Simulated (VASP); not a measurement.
# Os (P6_3/mmc) in VASP: single point with PBEsol

Aim: the single point of Os with PBEsol.

Program: VASP 6.6.1. These are calculated values, not measurements. Logs are shortened: lines on timing, memory, paths and dates and some standing lists are left out, and cuts for length are marked.

**1. The cell of the first run**

It takes space group P6_3/mmc (No. 194, hexagonal). Conventional cell: a = 2.734 Å, b = 2.734 Å, c = 4.320 Å, α = 90.00°, β = 90.00°, γ = 120.00°. Os (site symmetry -6m2) has 12 Os at 2.68 to 2.73 Å within 3.5 Å.

**2. Single point, PBEsol**

Input file INCAR:

```
SYSTEM = Os
ALGO = Normal
EDIFF = 1E-6
ENCUT = 600
GGA = PS
GGA_COMPAT = .False.
ISIF = 2
ISMEAR = -1
LASPH = .True.
LCHARG = .False.
LREAL = .False.
LWAVE = .False.
NBANDS = 15
NELM = 120
PREC = Accurate
SIGMA = 0.0272
```

Input file KPOINTS:

```
k-points
0
Gamma
  12 12 6
  0 0 0
```

Input file POSCAR:

```
Os
1.0
    2.7341000000      0.0000000000      0.0000000000
   -1.3670500000      2.3678000565      0.0000000000
    0.0000000000      0.0000000000      4.3197000000
Os
2
Direct
    0.3333333333      0.6666666667      0.2500000000
    0.6666666667      0.3333333333      0.7500000000
```

Potentials or basis: VASP PAW PBE potentials, release 64 (Os).

Run with:

```bash
$ cat potpaw_PBE.64/Os/POTCAR > POTCAR
$ mpirun -np 1 vasp_std > vasp.out
```

OUTCAR:

```text
SYSTEM = Os
   EDIFF = 1E-6
   ENCUT = 600
   GGA = PS
   ISIF = 2
   ISMEAR = -1
   LASPH = .True.
   LREAL = .False.
   NELM = 120
   PREC = Accurate

 ion  position               nearest neighbor table
   1  0.333  0.667  0.250-   2 2.68   2 2.68   2 2.68   2 2.68   2 2.68   2 2.68
   2  0.667  0.333  0.750-   1 2.68   1 2.68   1 2.68   1 2.68   1 2.68   1 2.68

  LATTYP: Found a hexagonal cell.
 ALAT       =     2.7341000000
 C/A-ratio  =     1.5799348963

  Lattice vectors:

 A1 = (   2.7341000000,   0.0000000000,   0.0000000000)
 A2 = (  -1.3670500000,   2.3678000565,   0.0000000000)
 A3 = (   0.0000000000,   0.0000000000,   4.3197000000)

Analysis of symmetry for initial positions (statically):
=====================================================================
 Subroutine PRICEL returns:
 Original cell was already a primitive cell.

 Routine SETGRP: Setting up the symmetry group for a
 hexagonal supercell.

 Subroutine GETGRP returns: Found 24 space group operations
 (whereof 12 operations were pure point group operations)
 out of a pool of 24 trial point group operations.

The static configuration has the point symmetry D_3d.
 The point group associated with its full space group is D_6h.

Analysis of symmetry for dynamics (positions and initial velocities):
=====================================================================
 Subroutine PRICEL returns:
 Original cell was already a primitive cell.

 Routine SETGRP: Setting up the symmetry group for a
 hexagonal supercell.

 Subroutine GETGRP returns: Found 24 space group operations
 (whereof 12 operations were pure point group operations)
 out of a pool of 24 trial point group operations.

The dynamic configuration has the point symmetry D_3d.
 The point group associated with its full space group is D_6h.

 Subroutine INISYM returns: Found 24 space group operations
 (whereof 12 operations are pure point group operations),
 and found     1 'primitive' translations

----------------------------------------------------------------------------------------

                                     Primitive cell

  volume of cell :      27.9649

  direct lattice vectors                    reciprocal lattice vectors
     2.734100000  0.000000000  0.000000000     0.365751070  0.211166479  0.000000000
    -1.367050000  2.367800057  0.000000000     0.000000000  0.422332957  0.000000000
     0.000000000  0.000000000  4.319700000     0.000000000  0.000000000  0.231497558

  length of vectors
     2.734100000  2.734100000  4.319700000     0.422332957  0.422332957  0.231497558

  position of ions in fractional coordinates (direct lattice)
     0.333333333  0.666666667  0.250000000
     0.666666667  0.333333333  0.750000000

  ion indices of the primitive-cell ions
   primitive index   ion index
                 1           1
                 2           2

----------------------------------------------------------------------------------------

 KPOINTS: k-points

Automatic generation of k-mesh.
 Grid dimensions read from file:
 generate k-points for:   12   12    6

 Generating k-lattice:

  Cartesian coordinates                     Fractional coordinates (reciprocal lattice)
     0.030479256  0.017597207  0.000000000     0.083333333 -0.000000000  0.000000000
     0.000000000  0.035194413  0.000000000     0.000000000  0.083333333  0.000000000
     0.000000000  0.000000000  0.038582926     0.000000000  0.000000000  0.166666667

  Length of vectors
     0.035194413  0.035194413  0.038582926

  Shift w.r.t. Gamma in fractional coordinates (k-lattice)
     0.000000000  0.000000000  0.000000000

 Subroutine IBZKPT returns following result:
 ===========================================

 Found     76 irreducible k-points:

 Following reciprocal coordinates:
            Coordinates               Weight
  0.000000  0.000000  0.000000      1.000000
  0.083333  0.000000  0.000000      6.000000
  0.166667  0.000000  0.000000      6.000000
  0.250000  0.000000  0.000000      6.000000
  0.333333  0.000000  0.000000      6.000000
  0.416667  0.000000  0.000000      6.000000
[... 16 lines left out ...]
  0.250000  0.000000  0.166667     12.000000
  0.333333  0.000000  0.166667     12.000000
 [... further k-points ...]
   k-points           NKPTS =     76   k-points in BZ     NKDIM =     76   number of bands    NBANDS=     15
   number of dos      NEDOS =    301   number of ions     NIONS =      2
   total plane-waves  NPLWV =  20736
   dimension x,y,z NGX =    24 NGY =   24 NGZ =   36
   dimension x,y,z NGXF=    48 NGYF=   48 NGZF=   72
   ions per type =               2
   NGX,Y,Z   is equivalent  to a cutoff of  14.59, 14.59, 13.85 a.u.
   NGXF,Y,Z  is equivalent  to a cutoff of  29.19, 29.19, 27.71 a.u.
 SYSTEM =  Os
   PREC   = accura    normal or accurate (medium, high low for compatibility)
   ISTART =      0    job   : 0-new  1-cont  2-samecut
   ICHARG =      2    charge: 1-file 2-atom 10-const
   ISPIN  =      1    spin polarized calculation?
   LNONCOLLINEAR =      F non collinear calculations
   LSORBIT =      F    spin-orbit coupling
   LASPH  =      T    aspherical Exc in radial PAW
   ENCUT  =  600.0 eV  44.10 Ry    6.64 a.u.   5.46  5.46  8.63*2*pi/ulx,y,z
   NELM   =    120;   NELMIN=  2; NELMDL= -5     # of ELM steps
   EDIFF  = 0.1E-05   stopping-criterion for ELM
   LREAL  =      F    real-space projection
[... 7 lines left out ...]
   TEBEG  =    0.0;   TEEND  =   0.0 temperature during run
   PSTRESS=    0.0 pullay stress
   NELECT =      16.0000    total number of electrons
   NUPDOWN=      -1.0000    fix difference up-down
   EMIN   =  10.00;   EMAX   =-10.00  energy-range for DOS
   EFERMI =   0.00;   METHOD = LEGACY
   ISMEAR =    -1;   SIGMA  =   0.03  broadening in eV -4-tet -1-fermi 0-gaus
   EFERMI_NEDOS =   21; number of points for ismear=-14 and -15
   IALGO  =     38    algorithm
   IMIX   =      4    mixing-type and parameters
     AMIX     =   0.40;   BMIX     =  1.00
     AMIX_MAG =   1.60;   BMIX_MAG =  1.00
  volume/ion in A,a.u.               =      13.98        94.36
  Fermi-wavevector in a.u.,A,eV,Ry     =   1.359076  2.568282 25.131161  1.847088
  Thomas-Fermi vector in A             =   2.485855
   LORBIT       =      0    0 simple, 1 ext, 2 COOP (PROOUT), +10 PAW based schemes
   GGA     = PS    functional components
   LHFCALC =     F    Hartree Fock is set to
   AEXX    =    0.0000 exact exchange contribution
   IVDW    =     0    specifies the selected vdW correction
   LEPSILON=     F    determine dielectric tensor
   LRPA    =     F    only Hartree local field effects (RPA)
 non-spin polarized calculation
  energy-cutoff  :      600.00
  volume of cell :       27.96
 maximum number of plane-waves:       965
 NGX is ok and might be reduce to    24

 number of electron      16.0000001 magnetization

 Free energy of the ion-electron system (eV)
  ---------------------------------------------------
  ext. energy  EPLUGINS =         0.00000000
  ---------------------------------------------------
  free energy    TOTEN  =       -24.48470046 eV

  energy without entropy =      -24.48147040  energy(sigma->0) =      -24.48308543

 E-fermi :   9.2554     XC(G=0): -14.1569

 val. band max:        9.2390321115   @ k =   0.1667   0.0833   0.3333
 cond. band min:       9.2602102099   @ k =   0.1667   0.1667   0.0000
 fundamental gap:      0.0211780984
 Fermi energy:         9.2553528382

 k-point     1 :       0.0000    0.0000    0.0000
  band No.  band energies     occupation
      1      -1.6848      2.00000
      2       1.4817      2.00000
      3       6.2365      2.00000
      4       6.2365      2.00000
      5       6.4977      2.00000
      6       7.0822      2.00000
      7       7.0822      2.00000
      8       7.7473      2.00000
      9       7.7473      2.00000
     10       9.3119      0.22251
     11      11.0069      0.00000
     12      11.0069      0.00000
     13      18.3597      0.00000
     14      23.3477      0.00000
     15      26.0850      0.00000

 k-point     2 :       0.0833    0.0000    0.0000
  band No.  band energies     occupation
      1      -1.4044      2.00000
      2       1.7298      2.00000
      3       5.7426      2.00000
      4       6.4847      2.00000
      5       6.8653      2.00000
      6       6.9747      2.00000
      7       7.3138      2.00000
      8       7.3572      2.00000
      9       7.5507      2.00000
     10       8.3427      2.00000
     11      11.1427      0.00000
     12      12.4412      0.00000
     13      18.3348      0.00000
     14      23.9215      0.00000
     15      26.4449      0.00000

 k-point     3 :       0.1667    0.0000    0.0000
  band No.  band energies     occupation
      1      -0.6177      2.00000
      2       2.3443      2.00000
      3       5.1232      2.00000
      4       6.0476      2.00000
      5       6.4995      2.00000
      6       7.0906      2.00000
      7       7.2074      2.00000
      8       7.6058      2.00000
      9       7.7437      2.00000
     10       7.9834      2.00000
     11      11.4333      0.00000
     12      14.6093      0.00000
     13      18.1894      0.00000
     14      25.0708      0.00000
     15      26.8811      0.00000
[... 343 lines left out ...]
 k-point    23 :       0.2500    0.0000    0.1667
  band No.  band energies     occupation
      1       0.6936      2.00000
      2       2.9142      2.00000
      3       4.4460      2.00000
      4       4.9979      2.00000
      5       5.9179      2.00000
      6       6.6609      2.00000
      7       7.2901      2.00000
      8       8.4783      2.00000
      9       8.8526      2.00000
     10       8.8880      2.00000
     11      11.5392      0.00000
     12      14.9189      0.00000
     13      19.7467      0.00000
     14      23.8856      0.00000
     15      25.7720      0.00000

 k-point    24 :       0.3333    0.0000    0.1667
  band No.  band energies     occupation
      1       1.4881      2.00000
      2       2.7129      2.00000
      3       3.8579      2.00000
      4       4.9095      2.00000
      5       6.3536      2.00000
      6       6.4169      2.00000
      7       7.4727      2.00000
      8       9.7441      0.00000
      9       9.9396      0.00000
     10       9.9778      0.00000
     11      11.6849      0.00000
     12      15.9093      0.00000
     13      19.2229      0.00000
     14      22.0232      0.00000
     15      24.4536      0.00000

 [... further k-points ...]

------------------------ aborting loop because EDIFF is reached ----------------------------------------

  FORCE on cell =-STRESS in cart. coord.  units (eV):
  Direction    XX          YY          ZZ          XY          YZ          ZX
  --------------------------------------------------------------------------------------
  -------------------------------------------------------------------------------------
  Total       -0.4684489     -0.4684489     -0.2487500      0.0000000      0.0000000      0.0000000
  in kB      -26.8385964    -26.8385964    -14.2515009      0.0000000      0.0000000      0.0000000
  external PRESSURE =     -22.6428979 kB  Pullay stress =       0.0000000 kB

 VOLUME and BASIS-vectors are now :
 -----------------------------------------------------------------------------
  energy-cutoff  :      600.00
  volume of cell :       27.96
      direct lattice vectors                 reciprocal lattice vectors
     2.734100000  0.000000000  0.000000000     0.365751070  0.211166479  0.000000000
    -1.367050000  2.367800057  0.000000000     0.000000000  0.422332957  0.000000000
     0.000000000  0.000000000  4.319700000     0.000000000  0.000000000  0.231497558

 POSITION                                       TOTAL-FORCE (eV/Angst)
 -----------------------------------------------------------------------------------
     -0.00000      1.57853      1.07993         0.000000     -0.000000      0.000000
      1.36705      0.78927      3.23977        -0.000000      0.000000      0.000000
 -----------------------------------------------------------------------------------
    total drift:                               -0.000000      0.000000     -0.000000

  FREE ENERGIE OF THE ION-ELECTRON SYSTEM (eV)
  ---------------------------------------------------
  free  energy   TOTEN  =       -24.4847004587 eV

  energy  without entropy=      -24.4814703963  energy(sigma->0) =      -24.48308543
```

It took 21 s on 1 thread of Intel Xeon 8481C, shared host; peak memory 0.17 GiB.

Results:

```
Free energy            : -24.4847 eV
Pressure               : -2.3 GPa
Band gap on the k mesh : zero (bands 8 and 9 overlap by 3.80 eV)
```

Stress tensor (GPa, compression positive):
```
-2.68  0.00  0.00
 0.00 -2.68  0.00
 0.00  0.00 -1.43
```

Caveat: the PAW data sets were made with another functional, which shifts forces and pressure a little; spin-orbit coupling is left out, which moves the levels of the heavy elements.

The gap in the log of VASP goes by the Fermi energy; the results here count the filled bands.